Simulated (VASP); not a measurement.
# Re (P6_3/mmc) in VASP: further runs

Re is run at these levels: PBE; tasks: single point, relaxation of shape and atoms at fixed volume.

All numbers are computed with VASP 6.6.1; they aren't measurements. Logs are shortened: lines on timing, memory, paths and dates and some standing lists are left out, and cuts for length are marked.

### Step 1. The cell of the first run

The structure is hexagonal, space group P6_3/mmc (No. 194). Conventional cell: a = 2.856 Å, b = 2.856 Å, c = 4.613 Å, α = 90.00°, β = 90.00°, γ = 120.00°. Re (site symmetry -6m2) has 12 Re at 2.84 to 2.86 Å within 3.7 Å.

### Step 2. Single point, PBE (16.30 Å³/atom)

The input, INCAR:

```
PREC = Accurate ; ENCUT = 520
EDIFF = 1E-6 ; ISMEAR = 0
SIGMA = 0.1 ; LREAL = False
LASPH = True ; NELM = 60
ALGO = Fast ; ISIF = 2
LWAVE = False ; LCHARG = True
GGA = PE ; LELF = True
LVHAR = True ; NBANDS = 14
```

The input, KPOINTS:

```
Automatic mesh
0
Gamma
  18 18 10
```

The input, POSCAR:

```
Re
1.0
    2.8562153366      0.0000000000      0.0000000000
   -1.4281076683      2.4735550402      0.0000000000
    0.0000000000      0.0000000000      4.6131021018
Re
2
Direct
    0.3333333333      0.6666666667      0.2500000000
    0.6666666667      0.3333333333      0.7500000000
```

Potentials or basis: VASP PAW PBE potentials, release 64 (Re).

Run with:

```sh
cat potpaw_PBE.64/Re/POTCAR > POTCAR
mpirun -np 1 vasp_std > vasp.out
```

OUTCAR:

```text
PREC = Accurate
   ENCUT = 520
   EDIFF = 1E-6
   ISMEAR = 0
   LREAL = False
   LASPH = True
   NELM = 60
   ISIF = 2
   GGA = PE

 ion  position               nearest neighbor table
   1  0.333  0.667  0.250-   2 2.84   2 2.84   2 2.84   2 2.84   2 2.84   2 2.84
   2  0.667  0.333  0.750-   1 2.84   1 2.84   1 2.84   1 2.84   1 2.84   1 2.84

  LATTYP: Found a hexagonal cell.
 ALAT       =     2.8562153366
 C/A-ratio  =     1.6151100523

  Lattice vectors:

 A1 = (   2.8562153366,   0.0000000000,   0.0000000000)
 A2 = (  -1.4281076683,   2.4735550402,   0.0000000000)
 A3 = (   0.0000000000,   0.0000000000,   4.6131021018)

Analysis of symmetry for initial positions (statically):
=====================================================================
 Subroutine PRICEL returns:
 Original cell was already a primitive cell.

 Routine SETGRP: Setting up the symmetry group for a
 hexagonal supercell.

 Subroutine GETGRP returns: Found 24 space group operations
 (whereof 12 operations were pure point group operations)
 out of a pool of 24 trial point group operations.

The static configuration has the point symmetry D_3d.
 The point group associated with its full space group is D_6h.

Analysis of symmetry for dynamics (positions and initial velocities):
=====================================================================
 Subroutine PRICEL returns:
 Original cell was already a primitive cell.

 Routine SETGRP: Setting up the symmetry group for a
 hexagonal supercell.

 Subroutine GETGRP returns: Found 24 space group operations
 (whereof 12 operations were pure point group operations)
 out of a pool of 24 trial point group operations.

The dynamic configuration has the point symmetry D_3d.
 The point group associated with its full space group is D_6h.

 Subroutine INISYM returns: Found 24 space group operations
 (whereof 12 operations are pure point group operations),
 and found     1 'primitive' translations

----------------------------------------------------------------------------------------

                                     Primitive cell

  volume of cell :      32.5916

  direct lattice vectors                    reciprocal lattice vectors
     2.856215337  0.000000000  0.000000000     0.350113658  0.202138215  0.000000000
    -1.428107668  2.473555040  0.000000000     0.000000000  0.404276430  0.000000000
     0.000000000  0.000000000  4.613102102     0.000000000  0.000000000  0.216773871

  length of vectors
     2.856215337  2.856215337  4.613102102     0.404276430  0.404276430  0.216773871

  position of ions in fractional coordinates (direct lattice)
     0.333333333  0.666666667  0.250000000
     0.666666667  0.333333333  0.750000000

  ion indices of the primitive-cell ions
   primitive index   ion index
                 1           1
                 2           2

----------------------------------------------------------------------------------------

 KPOINTS: Automatic mesh

Automatic generation of k-mesh.
 Grid dimensions read from file:
 generate k-points for:   18   18   10

 Generating k-lattice:

  Cartesian coordinates                     Fractional coordinates (reciprocal lattice)
     0.019450759  0.011229901  0.000000000     0.055555556  0.000000000  0.000000000
     0.000000000  0.022459802  0.000000000     0.000000000  0.055555556  0.000000000
     0.000000000  0.000000000  0.021677387     0.000000000  0.000000000  0.100000000

  Length of vectors
     0.022459802  0.022459802  0.021677387

  Shift w.r.t. Gamma in fractional coordinates (k-lattice)
     0.000000000  0.000000000  0.000000000

 Subroutine IBZKPT returns following result:
 ===========================================

 Found    222 irreducible k-points:

 Following reciprocal coordinates:
            Coordinates               Weight
  0.000000  0.000000  0.000000      1.000000
  0.055556  0.000000  0.000000      6.000000
  0.111111  0.000000  0.000000      6.000000
  0.166667  0.000000  0.000000      6.000000
  0.222222  0.000000  0.000000      6.000000
  0.277778  0.000000  0.000000      6.000000
[... 16 lines left out ...]
  0.333333  0.111111  0.000000     12.000000
  0.388889  0.111111  0.000000     12.000000
 [... further k-points ...]
   k-points           NKPTS =    222   k-points in BZ     NKDIM =    222   number of bands    NBANDS=     14
   number of dos      NEDOS =    301   number of ions     NIONS =      2
   total plane-waves  NPLWV =  20736
   dimension x,y,z NGX =    24 NGY =   24 NGZ =   36
   dimension x,y,z NGXF=    48 NGYF=   48 NGZF=   72
   ions per type =               2
   NGX,Y,Z   is equivalent  to a cutoff of  13.97, 13.97, 12.97 a.u.
   NGXF,Y,Z  is equivalent  to a cutoff of  27.94, 27.94, 25.95 a.u.
 SYSTEM =  unknown system
   PREC   = accura    normal or accurate (medium, high low for compatibility)
   ISTART =      0    job   : 0-new  1-cont  2-samecut
   ICHARG =      2    charge: 1-file 2-atom 10-const
   ISPIN  =      1    spin polarized calculation?
   LNONCOLLINEAR =      F non collinear calculations
   LSORBIT =      F    spin-orbit coupling
   LASPH  =      T    aspherical Exc in radial PAW
   ENCUT  =  520.0 eV  38.22 Ry    6.18 a.u.   5.31  5.31  8.58*2*pi/ulx,y,z
   NELM   =     60;   NELMIN=  2; NELMDL= -5     # of ELM steps
   EDIFF  = 0.1E-05   stopping-criterion for ELM
   LREAL  =      F    real-space projection
   EDIFFG = 0.1E-04   stopping-criterion for IOM
   NSW    =      0    number of steps for IOM
   IBRION =     -1    ionic relax: 0-MD 1-quasi-New 2-CG
   NFREE  =      0    steps in history (QN), initial steepest desc. (CG)
   ISIF   =      2    stress and relaxation
   ISYM   =      2    0-nonsym 1-usesym 2-fastsym
   POTIM  = 0.5000    time-step for ionic-motion
   TEBEG  =    0.0;   TEEND  =   0.0 temperature during run
   PSTRESS=    0.0 pullay stress
   NELECT =      14.0000    total number of electrons
   NUPDOWN=      -1.0000    fix difference up-down
   EMIN   =  10.00;   EMAX   =-10.00  energy-range for DOS
   EFERMI =   0.00;   METHOD = LEGACY
   ISMEAR =     0;   SIGMA  =   0.10  broadening in eV -4-tet -1-fermi 0-gaus
   EFERMI_NEDOS =   21; number of points for ismear=-14 and -15
   IALGO  =     68    algorithm
   IMIX   =      4    mixing-type and parameters
     AMIX     =   0.40;   BMIX     =  1.00
     AMIX_MAG =   1.60;   BMIX_MAG =  1.00
  volume/ion in A,a.u.               =      16.30       109.97
  Fermi-wavevector in a.u.,A,eV,Ry     =   1.235233  2.334252 20.759786  1.525801
  Thomas-Fermi vector in A             =   2.369891
   LORBIT       =      0    0 simple, 1 ext, 2 COOP (PROOUT), +10 PAW based schemes
   GGA     = PE    functional components
   LHFCALC =     F    Hartree Fock is set to
   AEXX    =    0.0000 exact exchange contribution
   IVDW    =     0    specifies the selected vdW correction
   LEPSILON=     F    determine dielectric tensor
   LRPA    =     F    only Hartree local field effects (RPA)
 non-spin polarized calculation
 RMM-DIIS sequential band-by-band and
 Gauss-broadening in eV      SIGMA  =   0.10
  energy-cutoff  :      520.00
  volume of cell :       32.59
 maximum number of plane-waves:       899
 NGX is ok and might be reduce to    24

 number of electron      14.0000000 magnetization

 Free energy of the ion-electron system (eV)
  ---------------------------------------------------
  ext. energy  EPLUGINS =         0.00000000
  ---------------------------------------------------
  free energy    TOTEN  =       -24.60946828 eV

  energy without entropy =      -24.60016591  energy(sigma->0) =      -24.60481709

 E-fermi :   6.6624     XC(G=0): -13.1728

 val. band max:        6.6613162437   @ k =   0.3333   0.1111   0.4000
 cond. band min:       6.6754148004   @ k =   0.5000   0.0000   0.4000
 fundamental gap:      0.0140985566
 Fermi energy:         6.6624314259

 k-point     1 :       0.0000    0.0000    0.0000
  band No.  band energies     occupation
      1      -2.4882      2.00000
      2       0.7682      2.00000
      3       5.3277      2.00000
      4       5.3405      2.00000
      5       5.3405      2.00000
      6       6.0470      2.00000
      7       6.0470      2.00000
      8       6.8489      0.00837
      9       6.8489      0.00837
     10       7.1335      0.00000
     11       9.5835      0.00000
     12       9.5835      0.00000
     13      15.3755      0.00000
     14      20.6676      0.00000

 k-point     2 :       0.0556    0.0000    0.0000
  band No.  band energies     occupation
      1      -2.3753      2.00000
      2       0.8745      2.00000
      3       5.0208      2.00000
      4       5.4411      2.00000
      5       5.6123      2.00000
      6       5.9693      2.00000
      7       6.1417      2.00000
      8       6.5981      1.63729
      9       6.7658      0.14368
     10       6.8855      0.00161
     11       9.6370      0.00000
     12      10.0976      0.00000
     13      15.3622      0.00000
     14      20.9055      0.00000

 k-point     3 :       0.1111    0.0000    0.0000
  band No.  band energies     occupation
      1      -2.0448      2.00000
      2       1.1749      2.00000
      3       4.6543      2.00000
      4       5.7105      2.00000
      5       5.7396      2.00000
      6       5.7812      2.00000
      7       5.9645      2.00000
      8       6.4213      1.99935
      9       6.5463      1.89958
     10       6.7036      0.56032
     11       9.7710      0.00000
     12      11.1516      0.00000
     13      15.3079      0.00000
     14      21.5426      0.00000

 k-point     4 :       0.1667    0.0000    0.0000
  band No.  band energies     occupation
      1      -1.5233      2.00000
      2       1.6007      2.00000
      3       4.2887      2.00000
      4       4.9088      2.00000
      5       5.4350      2.00000
      6       6.2245      2.00000
      7       6.2510      2.00000
      8       6.3539      1.99999
      9       6.4815      1.98949
     10       6.8723      0.00299
     11       9.9338      0.00000
     12      12.3639      0.00000
     13      15.1899      0.00000
     14      22.1031      0.00000

 k-point     5 :       0.2222    0.0000    0.0000
  band No.  band energies     occupation
      1      -0.8597      2.00000
      2       1.9864      2.00000
      3       4.0621      2.00000
      4       4.1078      2.00000
      5       5.1893      2.00000
      6       5.9348      2.00000
      7       6.2307      2.00000
      8       6.8743      0.00274
      9       6.8828      0.00183
     10       7.4700      0.00000
     11      10.0858      0.00000
[... 276 lines left out ...]
 k-point    22 :       0.2778    0.1111    0.0000
  band No.  band energies     occupation
      1       0.8493      2.00000
      2       2.2915      2.00000
      3       2.8361      2.00000
      4       3.9103      2.00000
      5       5.0084      2.00000
      6       5.4248      2.00000
      7       5.9241      2.00000
      8       7.8574      0.00000
      9       8.8854      0.00000
     10       9.7224      0.00000
     11      10.1157      0.00000
     12      14.8611      0.00000
     13      16.5280      0.00000
     14      17.3637      0.00000

 k-point    23 :       0.3333    0.1111    0.0000
  band No.  band energies     occupation
      1       1.3615      2.00000
      2       2.0756      2.00000
      3       2.4674      2.00000
      4       4.2116      2.00000
      5       4.9185      2.00000
      6       5.6570      2.00000
      7       5.8194      2.00000
      8       8.6375      0.00000
      9       9.5352      0.00000
     10      10.1467      0.00000
     11      10.6400      0.00000
     12      15.0850      0.00000
     13      15.6632      0.00000
     14      17.5763      0.00000

 k-point    24 :       0.3889    0.1111    0.0000
  band No.  band energies     occupation
      1       1.6396      2.00000
      2       1.9134      2.00000
      3       2.2410      2.00000
      4       4.5404      2.00000
      5       4.8950      2.00000
      6       5.4551      2.00000
      7       6.1123      2.00000
      8       9.4284      0.00000
      9       9.9344      0.00000
     10      10.1627      0.00000
     11      11.5006      0.00000
     12      14.0057      0.00000
     13      15.7763      0.00000
     14      17.0198      0.00000

 [... further k-points ...]

------------------------ aborting loop because EDIFF is reached ----------------------------------------

  FORCE on cell =-STRESS in cart. coord.  units (eV):
  Direction    XX          YY          ZZ          XY          YZ          ZX
  --------------------------------------------------------------------------------------
  -------------------------------------------------------------------------------------
  Total       -5.4054351     -5.4054351     -5.4679368      0.0000000     -0.0000000      0.0000000
  in kB     -265.7269782   -265.7269782   -268.7995110      0.0000000     -0.0000000      0.0000000
  external PRESSURE =    -266.7511558 kB  Pullay stress =       0.0000000 kB

 VOLUME and BASIS-vectors are now :
 -----------------------------------------------------------------------------
  energy-cutoff  :      520.00
  volume of cell :       32.59
      direct lattice vectors                 reciprocal lattice vectors
     2.856215337  0.000000000  0.000000000     0.350113658  0.202138215  0.000000000
    -1.428107668  2.473555040  0.000000000     0.000000000  0.404276430  0.000000000
     0.000000000  0.000000000  4.613102102     0.000000000  0.000000000  0.216773871

 POSITION                                       TOTAL-FORCE (eV/Angst)
 -----------------------------------------------------------------------------------
     -0.00000      1.64904      1.15328         0.000000      0.000000      0.000000
      1.42811      0.82452      3.45983        -0.000000     -0.000000      0.000000
 -----------------------------------------------------------------------------------
    total drift:                               -0.000000      0.000000     -0.000000

  FREE ENERGIE OF THE ION-ELECTRON SYSTEM (eV)
  ---------------------------------------------------
  free  energy   TOTEN  =       -24.6094682830 eV

  energy  without entropy=      -24.6001659052  energy(sigma->0) =      -24.60481709
```

Run time: 38 s. Hardware: 1 thread of Intel Xeon 6975P-C (Granite Rapids), shared host; peak memory 0.22 GiB.

Results:

```
Free energy            : -24.6095 eV
Pressure               : -26.7 GPa
Band gap on the k mesh : zero (bands 7 and 8 overlap by 2.67 eV)
```

Levels at points of the mesh, in eV from the Fermi level:
```tsv
k point	band 4	band 5	band 6	band 7	band 8	band 9	band 10	band 11
(0.00, 0.00, 0.00)	-1.32	-1.32	-0.62	-0.62	0.19	0.19	0.47	2.92
(0.50, 0.00, 0.00)	-1.65	-1.63	-1.21	-0.53	3.39	3.73	3.84	5.22
(0.00, 0.00, 0.50)	-2.08	-1.44	-1.44	-1.44	-1.44	2.19	2.19	2.19
(0.50, 0.00, 0.50)	-3.52	0.38	0.38	0.77	0.77	3.65	3.65	4.14
```

Caveat: the cell stands under tension; spin-orbit coupling is left out, which moves the levels of the heavy elements.

### Step 3. Relaxation of shape and atoms at fixed volume, PBE (13.60 Å³/atom)

This run uses another cell than the first one, of 13.60 Å³/atom.

The input, INCAR:

```
PREC     = Accurate       # precision mode
ENCUT    = 600            # plane-wave cutoff, eV
EDIFF    = 1E-7           # SCF threshold, eV
ISMEAR   = 0              # smearing method
SIGMA    = 0.1            # smearing width, eV
LREAL    = False          # projectors in reciprocal space
LASPH    = True           # aspherical terms in the spheres
NELM     = 60             # most SCF steps
ALGO     = Normal         # electronic algorithm
ISIF     = 4              # what is computed and relaxed
LWAVE    = False          # write WAVECAR
LCHARG   = False          # write CHGCAR
GGA      = PE             # functional
IBRION   = 2              # ionic algorithm
NSW      = 50             # ionic steps
EDIFFG   = -0.01          # ionic threshold
```

KPOINTS is that of step 2.

The input, POSCAR:

```
Re
1.0
    2.6889624784      0.0000000000      0.0000000000
   -1.3444812392      2.3287098162      0.0000000000
    0.0000000000      0.0000000000      4.3453060537
Re
2
Direct
    0.3333333333      0.6666666667      0.2500000000
    0.6666666667      0.3333333333      0.7500000000
```

Potentials or basis: VASP PAW PBE potentials, release 64 (Re).

Run with:

```sh
cat potpaw_PBE.64/Re/POTCAR > POTCAR
mpirun -np 1 vasp_std > vasp.out
```

Wall time 30 s (1 thread of Intel Xeon 6975P-C (Granite Rapids), shared host); peak memory 0.22 GiB.

It converged, with:

- Free energy: -24.5303 eV
- Pressure after relaxing: 42.8 GPa
- Band gap on the k mesh: zero (bands 7 and 8 overlap by 3.67 eV)

Final structure:
```
Re
1.0
     2.68896    0.00000    0.00000
    -1.34448    2.32871    0.00000
     0.00000    0.00000    4.34531
Re
2
Direct
  0.33333 0.66667 0.25000
  0.66667 0.33333 0.75000
```

Levels at points of the mesh, in eV from the Fermi level:
| k point | band 5 | band 6 | band 7 | band 8 | band 9 | band 10 |
| --- | --- | --- | --- | --- | --- | --- |
| (0.00, 0.00, 0.00) | -1.80 | -0.85 | -0.85 | 0.20 | 0.20 | 0.81 |
| (0.50, 0.00, 0.00) | -1.73 | -1.49 | -0.64 | 4.48 | 4.93 | 5.09 |
| (0.00, 0.00, 0.50) | -1.93 | -1.93 | -1.93 | -1.93 | 2.86 | 2.86 |
| (0.50, 0.00, 0.50) | 0.42 | 0.42 | 1.12 | 1.12 | 4.83 | 5.02 |

Caveat: spin-orbit coupling is left out, which moves the levels of the heavy elements.

(Part 1 of 2 ends here.)
